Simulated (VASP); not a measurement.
# Al (I4/mmm) in VASP: further runs, part 2 of 2

VASP 6.6.1. Earlier steps stand in the parts before.

### Step 4. Single point, r2SCAN (strain +0.000 along x and y, +0.080 along z)

The input, POSCAR:

```
Al
1.0
    0.0000000000      2.0239800000      2.1858984000
    2.0239800000      0.0000000000      2.1858984000
    2.0239800000      2.0239800000      0.0000000000
Al
1
Direct
    0.0000000000      0.0000000000      0.0000000000
```

The input, INCAR.step1:

```
PREC = Accurate
ENCUT = 520
ISMEAR = 0
SIGMA = 0.15
LREAL = F
LASPH = T
NELM = 100
NBANDS = 8
GGA = PE
ALGO = Normal
EDIFF = 1E-4
LWAVE = T
LCHARG = F
```

The input, INCAR.step2:

```
PREC = Accurate
ENCUT = 520
EDIFF = 1E-7
ISMEAR = 0
SIGMA = 0.15
LREAL = F
LASPH = T
NELM = 100
ALGO = Normal
ISIF = 2
LWAVE = F
LCHARG = F
METAGGA = R2SCAN
LMIXTAU = T
NBANDS = 8
ISTART = 1
```

The input, KPOINTS:

```
regular mesh
0
Gamma
  20 20 20
```

Potentials or basis: VASP PAW PBE potentials, release 64 (Al).

On the command line:

```console
cat potpaw_PBE.64/Al/POTCAR > POTCAR
cp INCAR.step1 INCAR
mpirun -np 1 vasp_std > vasp.out
cp INCAR.step2 INCAR
mpirun -np 1 vasp_std > vasp.out
```

OUTCAR:

```text
PREC = Accurate
   ENCUT = 520
   EDIFF = 1E-7
   ISMEAR = 0
   LREAL = F
   LASPH = T
   NELM = 100
   ISIF = 2
   METAGGA = R2SCAN
   ISTART = 1

 ion  position               nearest neighbor table
   1  0.000  0.000  0.000-

  LATTYP: Found a body centered tetragonal cell.
 ALAT       =     2.8623399660
 C/A-ratio  =     1.5273506474

  Lattice vectors:

 A1 = (  -2.0239800000,   0.0000000000,   2.1858984000)
 A2 = (   2.0239800000,   0.0000000000,   2.1858984000)
[... 435 lines left out ...]
 k-point    24 :      -0.3500    0.0500    0.0000
  band No.  band energies     occupation
      1      -0.3023      2.00000
      2       6.5572      2.00000
      3      15.6044      0.00000
      4      19.8701      0.00000
      5      20.2002      0.00000
      6      20.4145      0.00000
      7      22.7596      0.00000
      8      24.2970      0.00000

 [... further k-points ...]
[... 5 lines left out ...]
  --------------------------------------------------------------------------------------
  -------------------------------------------------------------------------------------
  Total       -0.7662623     -0.7662623     -1.2089326      0.0000000     -0.0000000      0.0000000
  in kB      -68.5512871    -68.5512871   -108.1534240      0.0000000     -0.0000000      0.0000000
  external PRESSURE =     -81.7519994 kB  Pullay stress =       0.0000000 kB

 VOLUME and BASIS-vectors are now :
 -----------------------------------------------------------------------------
  energy-cutoff  :      520.00
  volume of cell :       17.91
      direct lattice vectors                 reciprocal lattice vectors
     0.000000000  2.023980000  2.185898400    -0.247038014  0.247038014  0.228738902
     2.023980000  0.000000000  2.185898400     0.247038014 -0.247038014  0.228738902
     2.023980000  2.023980000  0.000000000     0.247038014  0.247038014 -0.228738902

 POSITION                                       TOTAL-FORCE (eV/Angst)
 -----------------------------------------------------------------------------------
      0.00000      0.00000      0.00000         0.000000      0.000000      0.000000
 -----------------------------------------------------------------------------------
    total drift:                               -0.000000      0.000000      0.000000

  FREE ENERGIE OF THE ION-ELECTRON SYSTEM (eV)
  ---------------------------------------------------
  free  energy   TOTEN  =        -6.6689367351 eV

  energy  without entropy=       -6.6642708195  energy(sigma->0) =       -6.66660378
```

OSZICAR.step1:

```text
N       E                     dE             d eps       ncg     rms          rms(c)
DAV:   1    -0.241847616867E+01   -0.24185E+01   -0.81163E+02 10288   0.199E+02
DAV:   2    -0.372816352713E+01   -0.13097E+01   -0.12625E+01 14336   0.179E+01
DAV:   3    -0.373537295814E+01   -0.72094E-02   -0.72007E-02 13128   0.147E+00
DAV:   4    -0.373539232372E+01   -0.19366E-04   -0.19365E-04 15896   0.666E-02
DAV:   5    -0.373539237252E+01   -0.48805E-07   -0.49286E-07 13432   0.193E-03    0.117E+00
DAV:   6    -0.372319661554E+01    0.12196E-01   -0.20700E-03 13040   0.213E-01    0.684E-01
DAV:   7    -0.371436398354E+01    0.88326E-02   -0.60935E-03 12864   0.345E-01    0.135E-01
DAV:   8    -0.371435668783E+01    0.72957E-05   -0.16487E-05 14160   0.290E-02
   1 F= -.37143567E+01 E0= -.37117649E+01  d E =-.518349E-02
```

Wall time 3.7 min (1 thread of AMD EPYC 9R45 (Zen 5), shared host); peak memory 0.17 GiB.

What came out:

| Quantity | Value |
| --- | --- |
| Free energy | -6.6689 eV |
| Pressure | -8.2 GPa |
| Band gap on the k mesh | zero (an odd number of electrons rules out a gap without spin polarisation) |

Stress tensor (GPa, compression positive):
```
 -6.86   0.00   0.00
  0.00  -6.86   0.00
  0.00   0.00 -10.82
```

Levels at points of the mesh, in eV from the Fermi level:
```
           k point  band 1  band 2  band 3  band 4  band 5
(0.00, 0.00, 0.00)  -11.25   12.38   13.26   13.26   14.10
(0.50, 0.00, 0.00)   -4.63   -4.38   10.26   10.70   12.43
(0.50, 0.50, 0.00)   -3.63   -2.65    6.09    6.60    6.60
(0.50, 0.00, 0.50)   -2.56   -1.06    4.93    5.25    5.51
```

Caveat: the cell differs from its parent crystal (strain +0.000 along x and y, +0.080 along z); the cell stands under tension; the PAW data sets were made with another functional, which shifts forces and pressure a little.

### Step 5. Single point, r2SCAN (strain +0.040 along x and y, +0.000 along z)

The input, POSCAR:

```
Al
1.0
    0.0000000000      2.1049392000      2.0239800000
    2.1049392000      0.0000000000      2.0239800000
    2.1049392000      2.1049392000      0.0000000000
Al
1
Direct
    0.0000000000      0.0000000000      0.0000000000
```

The input, INCAR.step1:

```
ALGO = Normal
EDIFF = 1E-4
ENCUT = 520
GGA = PE
ISMEAR = 0
LASPH = T
LCHARG = F
LREAL = F
LWAVE = T
NBANDS = 8
NELM = 100
PREC = Accurate
SIGMA = 0.15
```

The input, INCAR.step2:

```
ALGO = Normal
EDIFF = 1E-7
ENCUT = 520
ISIF = 2
ISMEAR = 0
ISTART = 1
LASPH = T
LCHARG = F
LMIXTAU = T
LREAL = F
LWAVE = F
METAGGA = R2SCAN
NBANDS = 8
NELM = 100
PREC = Accurate
SIGMA = 0.15
```

The input, KPOINTS:

```
k-points
0
Gamma
  20 20 20
```

On the command line:

```console
cat potpaw_PBE.64/Al/POTCAR > POTCAR
cp INCAR.step1 INCAR
mpirun -np 1 vasp_std > vasp.out
cp INCAR.step2 INCAR
mpirun -np 1 vasp_std > vasp.out
```

It took 4.4 min on 1 thread of AMD EPYC 9R45 (Zen 5), shared host; peak memory 0.17 GiB.

Results (log left out):

| Item | Value |
| --- | --- |
| Free energy | -6.6762 eV |
| Pressure | -8.5 GPa |
| Band gap on the k mesh | zero (an odd number of electrons rules out a gap without spin polarisation) |

Stress tensor (GPa, compression positive):
```
-8.96  0.00  0.00
 0.00 -8.96  0.00
 0.00  0.00 -7.59
```

Levels at points of the mesh, in eV from the Fermi level:
```
           k point  band 1  band 2  band 3  band 4  band 5  band 6
(0.00, 0.00, 0.00)  -11.28   12.72   12.72   13.14   14.00   14.14
(0.50, 0.00, 0.00)   -4.68   -4.44   10.92   11.24   11.75   12.05
(0.50, 0.50, 0.00)   -2.59   -1.09    5.11    5.11    5.12    8.58
(0.50, 0.00, 0.50)   -3.17   -1.92    5.60    5.70    5.98    9.34
```

Caveat: the cell differs from its parent crystal (strain +0.040 along x and y, +0.000 along z); the cell stands under tension; the PAW data sets were made with another functional, which shifts forces and pressure a little.

### Step 6. Summary

```tsv
cell	gap on the mesh (eV)	pressure (GPa)
a = 2.806, b = 2.806, c = 2.862 Å, angles 59.3, 59.3, 61.3°, 1 atom	none	-0.2
a = 2.920, b = 2.920, c = 2.862 Å, angles 60.7, 60.7, 58.7°, 1 atom	none	-6.4
a = 2.979, b = 2.979, c = 2.862 Å, angles 61.3, 61.3, 57.4°, 1 atom	none	-8.2
a = 2.920, b = 2.920, c = 2.977 Å, angles 59.4, 59.4, 61.3°, 1 atom	none	-8.5
```

Alike in all rows: task single point; level r2SCAN; potentials or basis VASP PAW PBE potentials, release 64 (Al); no spin polarisation; k mesh 20 × 20 × 20; cutoff (eV) 520; smearing gaussian 0.15 eV.

Caveats: the PAW data sets were made with another functional, which shifts forces and pressure a little; the cell stands under tension (at least some runs).

Total energies depend on the potentials used, so only differences within one code and one set of settings carry meaning.
